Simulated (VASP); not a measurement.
A run of VASP 6.6.1 is set up as follows.

File INCAR:

```
PREC = Accurate
ENCUT = 400
EDIFF = 1E-6
ISMEAR = 0
SIGMA = 0.03
LREAL = False
LASPH = True
NELM = 120
ALGO = Normal
ISIF = 2
LWAVE = False
LCHARG = False
LDIPOL = True
IDIPOL = 3
DIPOL = 0.5 0.5 0.285
GGA = PS
NBANDS = 20
GGA_COMPAT = False
NELMDL = -8
```

KPOINTS

```
Automatic mesh
0
Gamma
  12 12 1
```

The input POSCAR:

```
MoS2
1.0
    3.1406558268      0.0000000000      0.0000000000
   -1.5703279134      2.7198877305      0.0000000000
    0.0000000000      0.0000000000     30.0399999981
S Mo
2 1
Direct
    0.6666666667      0.3333333333      0.2330742899
    0.6666666667      0.3333333333      0.3368325011
    0.3333333333      0.6666666667      0.2849533955
```

Potentials or basis: VASP PAW PBE potentials, release 64 (S, Mo_sv).

Launch:

```console
$ cat potpaw_PBE.64/S/POTCAR potpaw_PBE.64/Mo_sv/POTCAR > POTCAR
$ mpirun -np 1 vasp_std > vasp.out
```

**Question.** Predict the band gap on the k mesh.

**Answer.** 1.81 eV.

Forces on the atoms (eV/Å):
```
S    0.000  0.000 -0.002
S    0.000  0.000  0.002
Mo   0.000  0.000  0.000
```

Caveat: the PAW data sets were made with another functional, which shifts forces and pressure a little.

Cost: the PBEsol single point behind this (3 atoms in its input) took 72 s of wall time on one MPI rank of Intel Xeon 8481C. The host was shared with other jobs.
